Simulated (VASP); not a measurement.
# MgSe (F-43m) in VASP: settings compared, part 2 of 3

VASP 6.6.1. Earlier steps stand in the parts before.

## (3) Single point, slater exchange, lda correlation

This run uses another cell than the first one, of 24.77 Å³/atom.

Contents of INCAR:

```
ALGO     = Normal         # electronic algorithm
EDIFF    = 1E-6           # SCF threshold, eV
ENCUT    = 600            # plane-wave cutoff, eV
GGA      = LIBXC          # functional
GGA_COMPAT= F            
ISIF     = 2              # what is computed and relaxed
ISMEAR   = 0              # smearing method
LASPH    = T              # aspherical terms in the spheres
LCHARG   = F              # write CHGCAR
LIBXC1   = LDA_X        
LIBXC2   = LDA_C_PW     
LREAL    = F              # projectors in reciprocal space
LWAVE    = F              # write WAVECAR
NBANDS   = 11             # bands
NELM     = 120            # most SCF steps
PREC     = Accurate       # precision mode
SIGMA    = 0.01           # smearing width, eV
```

Contents of KPOINTS:

```
k-points
0
Gamma
  5 5 5
```

Contents of POSCAR:

```
MgSe
1.0
    0.0000000000      2.9151795944      2.9151795944
    2.9151795944      0.0000000000      2.9151795944
    2.9151795944      2.9151795944      0.0000000000
Mg Se
1 1
Direct
    0.0000000000      0.0000000000      0.0000000000
    0.2500000000      0.2500000000      0.2500000000
```

Potentials or basis: VASP PAW PBE potentials, release 64 (Mg, Se).

Command:

```
$ cat potpaw_PBE.64/Mg/POTCAR potpaw_PBE.64/Se/POTCAR > POTCAR
$ mpirun -np 1 vasp_std > vasp.out
```

OUTCAR:

```text
EDIFF = 1E-6
   ENCUT = 600
   GGA = LIBXC
   ISIF = 2
   ISMEAR = 0
   LASPH = T
   LREAL = F
   NELM = 120
   PREC = Accurate

 ion  position               nearest neighbor table
   1  0.000  0.000  0.000-   2 2.52   2 2.52   2 2.52   2 2.52
   2  0.250  0.250  0.250-   1 2.52   1 2.52   1 2.52   1 2.52

  LATTYP: Found a face centered cubic cell.
 ALAT       =     5.8303591888

  Lattice vectors:

 A1 = (   0.0000000000,   2.9151795944,   2.9151795944)
 A2 = (   2.9151795944,   0.0000000000,   2.9151795944)
 A3 = (   2.9151795944,   2.9151795944,   0.0000000000)

Analysis of symmetry for initial positions (statically):
=====================================================================
 Subroutine PRICEL returns:
 Original cell was already a primitive cell.

 Routine SETGRP: Setting up the symmetry group for a
 face centered cubic supercell.

 Subroutine GETGRP returns: Found 24 space group operations
 (whereof 24 operations were pure point group operations)
 out of a pool of 48 trial point group operations.

The static configuration has the point symmetry T_d .

Analysis of symmetry for dynamics (positions and initial velocities):
=====================================================================
 Subroutine PRICEL returns:
 Original cell was already a primitive cell.

 Routine SETGRP: Setting up the symmetry group for a
 face centered cubic supercell.

 Subroutine GETGRP returns: Found 24 space group operations
 (whereof 24 operations were pure point group operations)
 out of a pool of 48 trial point group operations.

The dynamic configuration has the point symmetry T_d .

 Subroutine INISYM returns: Found 24 space group operations
 (whereof 24 operations are pure point group operations),
 and found     1 'primitive' translations

----------------------------------------------------------------------------------------

                                     Primitive cell

  volume of cell :      49.5480

  direct lattice vectors                    reciprocal lattice vectors
     0.000000000  2.915179594  2.915179594    -0.171516019  0.171516019  0.171516019
     2.915179594  0.000000000  2.915179594     0.171516019 -0.171516019  0.171516019
     2.915179594  2.915179594  0.000000000     0.171516019  0.171516019 -0.171516019

  length of vectors
     4.122686519  4.122686519  4.122686519     0.297074460  0.297074460  0.297074460

  position of ions in fractional coordinates (direct lattice)
     0.000000000  0.000000000  0.000000000
     0.250000000  0.250000000  0.250000000

  ion indices of the primitive-cell ions
   primitive index   ion index
                 1           1
                 2           2

----------------------------------------------------------------------------------------

 KPOINTS: k-points

Automatic generation of k-mesh.
 Grid dimensions read from file:
 generate k-points for:    5    5    5

 Generating k-lattice:

  Cartesian coordinates                     Fractional coordinates (reciprocal lattice)
    -0.034303204  0.034303204  0.034303204     0.200000000  0.000000000  0.000000000
[... 23 lines left out ...]
  0.400000  0.400000  0.000000      6.000000
 -0.400000  0.400000  0.000000     12.000000
 -0.400000  0.400000  0.200000     24.000000
   k-points           NKPTS =     10   k-points in BZ     NKDIM =     10   number of bands    NBANDS=     11
   number of dos      NEDOS =    301   number of ions     NIONS =      2
   total plane-waves  NPLWV =  46656
   dimension x,y,z NGX =    36 NGY =   36 NGZ =   36
   dimension x,y,z NGXF=    72 NGYF=   72 NGZF=   72
   ions per type =               1   1
   NGX,Y,Z   is equivalent  to a cutoff of  14.52, 14.52, 14.52 a.u.
   NGXF,Y,Z  is equivalent  to a cutoff of  29.03, 29.03, 29.03 a.u.
 SYSTEM =  unknown system
   PREC   = accura    normal or accurate (medium, high low for compatibility)
   ISTART =      0    job   : 0-new  1-cont  2-samecut
   ICHARG =      2    charge: 1-file 2-atom 10-const
   ISPIN  =      1    spin polarized calculation?
   LNONCOLLINEAR =      F non collinear calculations
   LSORBIT =      F    spin-orbit coupling
   LASPH  =      T    aspherical Exc in radial PAW
   ENCUT  =  600.0 eV  44.10 Ry    6.64 a.u.   8.23  8.23  8.23*2*pi/ulx,y,z
   NELM   =    120;   NELMIN=  2; NELMDL= -5     # of ELM steps
   EDIFF  = 0.1E-05   stopping-criterion for ELM
   LREAL  =      F    real-space projection
   EDIFFG = 0.1E-04   stopping-criterion for IOM
   NSW    =      0    number of steps for IOM
   IBRION =     -1    ionic relax: 0-MD 1-quasi-New 2-CG
   NFREE  =      0    steps in history (QN), initial steepest desc. (CG)
   ISIF   =      2    stress and relaxation
   ISYM   =      2    0-nonsym 1-usesym 2-fastsym
   POTIM  = 0.5000    time-step for ionic-motion
   TEBEG  =    0.0;   TEEND  =   0.0 temperature during run
   PSTRESS=    0.0 pullay stress
   NELECT =       8.0000    total number of electrons
   NUPDOWN=      -1.0000    fix difference up-down
   EMIN   =  10.00;   EMAX   =-10.00  energy-range for DOS
   EFERMI =   0.00;   METHOD = LEGACY
   ISMEAR =     0;   SIGMA  =   0.01  broadening in eV -4-tet -1-fermi 0-gaus
   EFERMI_NEDOS =   21; number of points for ismear=-14 and -15
   IALGO  =     38    algorithm
   IMIX   =      4    mixing-type and parameters
     AMIX     =   0.40;   BMIX     =  1.00
     AMIX_MAG =   1.60;   BMIX_MAG =  1.00
  volume/ion in A,a.u.               =      24.77       167.18
  Fermi-wavevector in a.u.,A,eV,Ry     =   0.891448  1.684593 10.812280  0.794680
  Thomas-Fermi vector in A             =   2.013270
   LORBIT       =      0    0 simple, 1 ext, 2 COOP (PROOUT), +10 PAW based schemes
   GGA     = LIBXC    functional components
   LHFCALC =     F    Hartree Fock is set to
   AEXX    =    0.0000 exact exchange contribution
   IVDW    =     0    specifies the selected vdW correction
   LEPSILON=     F    determine dielectric tensor
   LRPA    =     F    only Hartree local field effects (RPA)
 non-spin polarized calculation
 Gauss-broadening in eV      SIGMA  =   0.01
  energy-cutoff  :      600.00
  volume of cell :       49.55
 maximum number of plane-waves:      1664
 NGX is ok and might be reduce to    36
   NGX = 17   NGY = 17   NGZ = 17

 number of electron       8.0000000 magnetization

 Free energy of the ion-electron system (eV)
  ---------------------------------------------------
  ext. energy  EPLUGINS =         0.00000000
  ---------------------------------------------------
  free energy    TOTEN  =        -8.42628869 eV

  energy without entropy =       -8.42628869  energy(sigma->0) =       -8.42628869

 E-fermi :   0.9135     XC(G=0):  -8.7248

 val. band max:        0.7912851667   @ k =   0.0000   0.0000   0.0000
 cond. band min:       3.4387274794   @ k =   0.0000   0.0000   0.0000
 fundamental gap:      2.6474423127
 Fermi energy:         0.9135125072

 k-point     1 :       0.0000    0.0000    0.0000
  band No.  band energies     occupation
      1     -11.0739      2.00000
      2       0.7913      2.00000
      3       0.7913      2.00000
      4       0.7913      2.00000
      5       3.4387      0.00000
      6       7.9393      0.00000
      7       7.9393      0.00000
      8       7.9393      0.00000
      9      11.1832      0.00000
     10      11.1832      0.00000
     11      12.5850      0.00000
[... 113 lines left out ...]
 k-point    10 :      -0.4000    0.4000    0.2000
  band No.  band energies     occupation
      1     -10.2760      2.00000
      2      -2.0111      2.00000
      3      -1.0930      2.00000
      4      -0.3871      2.00000
      5       5.8211      0.00000
      6       7.5011      0.00000
      7       7.7964      0.00000
      8      10.1601      0.00000
      9      11.6128      0.00000
     10      12.7012      0.00000
     11      15.7041      0.00000

------------------------ aborting loop because EDIFF is reached ----------------------------------------

  FORCE on cell =-STRESS in cart. coord.  units (eV):
  Direction    XX          YY          ZZ          XY          YZ          ZX
  --------------------------------------------------------------------------------------
  -------------------------------------------------------------------------------------
  Total        0.4066895      0.4066895      0.4066895     -0.0000000      0.0000000     -0.0000000
  in kB       13.1506628     13.1506628     13.1506628     -0.0000000      0.0000000     -0.0000000
  external PRESSURE =      13.1506628 kB  Pullay stress =       0.0000000 kB

 VOLUME and BASIS-vectors are now :
 -----------------------------------------------------------------------------
  energy-cutoff  :      600.00
  volume of cell :       49.55
      direct lattice vectors                 reciprocal lattice vectors
     0.000000000  2.915179594  2.915179594    -0.171516019  0.171516019  0.171516019
     2.915179594  0.000000000  2.915179594     0.171516019 -0.171516019  0.171516019
     2.915179594  2.915179594  0.000000000     0.171516019  0.171516019 -0.171516019

 POSITION                                       TOTAL-FORCE (eV/Angst)
 -----------------------------------------------------------------------------------
      0.00000      0.00000      0.00000        -0.000000     -0.000000      0.000000
      1.45759      1.45759      1.45759         0.000000      0.000000     -0.000000
 -----------------------------------------------------------------------------------
    total drift:                                0.000000      0.000000      0.000000

  FREE ENERGIE OF THE ION-ELECTRON SYSTEM (eV)
  ---------------------------------------------------
  free  energy   TOTEN  =        -8.4262886935 eV

  energy  without entropy=       -8.4262886935  energy(sigma->0) =       -8.42628869
```

It took 7.7 s on 1 thread of AMD EPYC 7R13 (Zen 3), shared host; peak memory 0.17 GiB.

Results:

- Free energy: -8.4263 eV
- Pressure: 1.3 GPa
- Band gap on the k mesh: 2.65 eV

Caveat: the PAW data sets were made with another functional, which shifts forces and pressure a little.

## (4) Single point, slater exchange, lda correlation

This run uses another cell than the first one, of 25.47 Å³/atom.

INCAR is that of step 3.

KPOINTS is that of step 3.

Contents of POSCAR:

```
MgSe
1.0
    0.0000000000      2.9422991014      2.9422991014
    2.9422991014      0.0000000000      2.9422991014
    2.9422991014      2.9422991014      0.0000000000
Mg Se
1 1
Direct
    0.0000000000      0.0000000000      0.0000000000
    0.2500000000      0.2500000000      0.2500000000
```

Potentials or basis: VASP PAW PBE potentials, release 64 (Mg, Se).

Command:

```
$ cat potpaw_PBE.64/Mg/POTCAR potpaw_PBE.64/Se/POTCAR > POTCAR
$ mpirun -np 1 vasp_std > vasp.out
```

OUTCAR:

```text
EDIFF = 1E-6
   ENCUT = 600
   GGA = LIBXC
   ISIF = 2
   ISMEAR = 0
   LASPH = T
   LREAL = F
   NELM = 120
   PREC = Accurate

 ion  position               nearest neighbor table
   1  0.000  0.000  0.000-   2 2.55   2 2.55   2 2.55   2 2.55
   2  0.250  0.250  0.250-   1 2.55   1 2.55   1 2.55   1 2.55

  LATTYP: Found a face centered cubic cell.
 ALAT       =     5.8845982028

  Lattice vectors:

 A1 = (   0.0000000000,   2.9422991014,   2.9422991014)
 A2 = (   2.9422991014,   0.0000000000,   2.9422991014)
 A3 = (   2.9422991014,   2.9422991014,   0.0000000000)

Analysis of symmetry for initial positions (statically):
=====================================================================
 Subroutine PRICEL returns:
 Original cell was already a primitive cell.

 Routine SETGRP: Setting up the symmetry group for a
 face centered cubic supercell.

 Subroutine GETGRP returns: Found 24 space group operations
 (whereof 24 operations were pure point group operations)
 out of a pool of 48 trial point group operations.

The static configuration has the point symmetry T_d .

Analysis of symmetry for dynamics (positions and initial velocities):
=====================================================================
 Subroutine PRICEL returns:
 Original cell was already a primitive cell.

 Routine SETGRP: Setting up the symmetry group for a
 face centered cubic supercell.

 Subroutine GETGRP returns: Found 24 space group operations
 (whereof 24 operations were pure point group operations)
 out of a pool of 48 trial point group operations.

The dynamic configuration has the point symmetry T_d .

 Subroutine INISYM returns: Found 24 space group operations
 (whereof 24 operations are pure point group operations),
 and found     1 'primitive' translations

----------------------------------------------------------------------------------------

                                     Primitive cell
[... 102 lines left out ...]
   LHFCALC =     F    Hartree Fock is set to
   AEXX    =    0.0000 exact exchange contribution
   IVDW    =     0    specifies the selected vdW correction
   LEPSILON=     F    determine dielectric tensor
   LRPA    =     F    only Hartree local field effects (RPA)
 non-spin polarized calculation
 Gauss-broadening in eV      SIGMA  =   0.01
  energy-cutoff  :      600.00
  volume of cell :       50.94
 maximum number of plane-waves:      1714
 NGX is ok and might be reduce to    36
   NGX = 17   NGY = 17   NGZ = 17

 number of electron       8.0000000 magnetization

 Free energy of the ion-electron system (eV)
  ---------------------------------------------------
  ext. energy  EPLUGINS =         0.00000000
  ---------------------------------------------------
  free energy    TOTEN  =        -8.43126812 eV

  energy without entropy =       -8.43126812  energy(sigma->0) =       -8.43126812

 E-fermi :   0.6882     XC(G=0):  -8.6199

 val. band max:        0.6206397486   @ k =   0.0000   0.0000   0.0000
 cond. band min:       3.1443326706   @ k =   0.0000   0.0000   0.0000
 fundamental gap:      2.5236929220
 Fermi energy:         0.6881700748

 k-point     1 :       0.0000    0.0000    0.0000
  band No.  band energies     occupation
      1     -11.1503      2.00000
      2       0.6206      2.00000
      3       0.6206      2.00000
      4       0.6206      2.00000
      5       3.1443      0.00000
      6       7.6980      0.00000
      7       7.6980      0.00000
      8       7.6980      0.00000
      9      10.9437      0.00000
     10      10.9437      0.00000
     11      12.2223      0.00000
[... 113 lines left out ...]
 k-point    10 :      -0.4000    0.4000    0.2000
  band No.  band energies     occupation
      1     -10.4027      2.00000
      2      -2.1085      2.00000
      3      -1.1986      2.00000
      4      -0.5154      2.00000
      5       5.6354      0.00000
      6       7.2006      0.00000
      7       7.5528      0.00000
      8       9.8557      0.00000
      9      11.2578      0.00000
     10      12.3799      0.00000
     11      15.3199      0.00000

------------------------ aborting loop because EDIFF is reached ----------------------------------------

  FORCE on cell =-STRESS in cart. coord.  units (eV):
  Direction    XX          YY          ZZ          XY          YZ          ZX
  --------------------------------------------------------------------------------------
  -------------------------------------------------------------------------------------
  Total       -0.0554218     -0.0554218     -0.0554218     -0.0000000      0.0000000      0.0000000
  in kB       -1.7430129     -1.7430129     -1.7430129     -0.0000000      0.0000000      0.0000000
  external PRESSURE =      -1.7430129 kB  Pullay stress =       0.0000000 kB

 VOLUME and BASIS-vectors are now :
 -----------------------------------------------------------------------------
  energy-cutoff  :      600.00
  volume of cell :       50.94
      direct lattice vectors                 reciprocal lattice vectors
     0.000000000  2.942299101  2.942299101    -0.169935137  0.169935137  0.169935137
     2.942299101  0.000000000  2.942299101     0.169935137 -0.169935137  0.169935137
     2.942299101  2.942299101  0.000000000     0.169935137  0.169935137 -0.169935137

 POSITION                                       TOTAL-FORCE (eV/Angst)
 -----------------------------------------------------------------------------------
      0.00000      0.00000      0.00000         0.000000      0.000000      0.000000
      1.47115      1.47115      1.47115        -0.000000     -0.000000     -0.000000
 -----------------------------------------------------------------------------------
    total drift:                                0.000000      0.000000      0.000000

  FREE ENERGIE OF THE ION-ELECTRON SYSTEM (eV)
  ---------------------------------------------------
  free  energy   TOTEN  =        -8.4312681161 eV

  energy  without entropy=       -8.4312681161  energy(sigma->0) =       -8.43126812
```

OSZICAR:

```text
N       E                     dE             d eps       ncg     rms          rms(c)
DAV:   1     0.280008742727E+02    0.28001E+02   -0.36440E+03   220   0.640E+02
DAV:   2    -0.684097374429E+01   -0.34842E+02   -0.33798E+02   258   0.998E+01
DAV:   3    -0.885359911581E+01   -0.20126E+01   -0.20099E+01   265   0.272E+01
DAV:   4    -0.886734193913E+01   -0.13743E-01   -0.13742E-01   259   0.267E+00
DAV:   5    -0.886746092406E+01   -0.11898E-03   -0.11898E-03   275   0.246E-01    0.285E+00
DAV:   6    -0.848636173272E+01    0.38110E+00   -0.79392E-01   244   0.309E+00    0.158E+00
DAV:   7    -0.843344755922E+01    0.52914E-01   -0.25186E-01   250   0.182E+00    0.898E-01
DAV:   8    -0.843157960116E+01    0.18680E-02   -0.86658E-03   247   0.467E-01    0.302E-01
DAV:   9    -0.843126476975E+01    0.31483E-03   -0.74076E-04   247   0.116E-01    0.138E-01
DAV:  10    -0.843126732555E+01   -0.25558E-05   -0.15917E-04   253   0.529E-02    0.840E-03
DAV:  11    -0.843126811612E+01   -0.79057E-06   -0.14928E-06   253   0.720E-03
   1 F= -.84312681E+01 E0= -.84312681E+01  d E =-.211974E-23
```

It took 8.8 s on 1 thread of AMD EPYC 7R13 (Zen 3), shared host; peak memory 0.17 GiB.

What came out:

```
Free energy            : -8.4313 eV
Pressure               : -0.2 GPa
Band gap on the k mesh : 2.52 eV
```

Levels at points of the mesh, in eV from the valence-band top:
```csv
k point,band 1,band 2,band 3,band 4,band 5,band 6,band 7,band 8
"(0.00, 0.00, 0.00)",-11.77,0.00,0.00,0.00,2.52,7.08,7.08,7.08
```

Caveat: the PAW data sets were made with another functional, which shifts forces and pressure a little.

(Continued in part 3 of 3.)
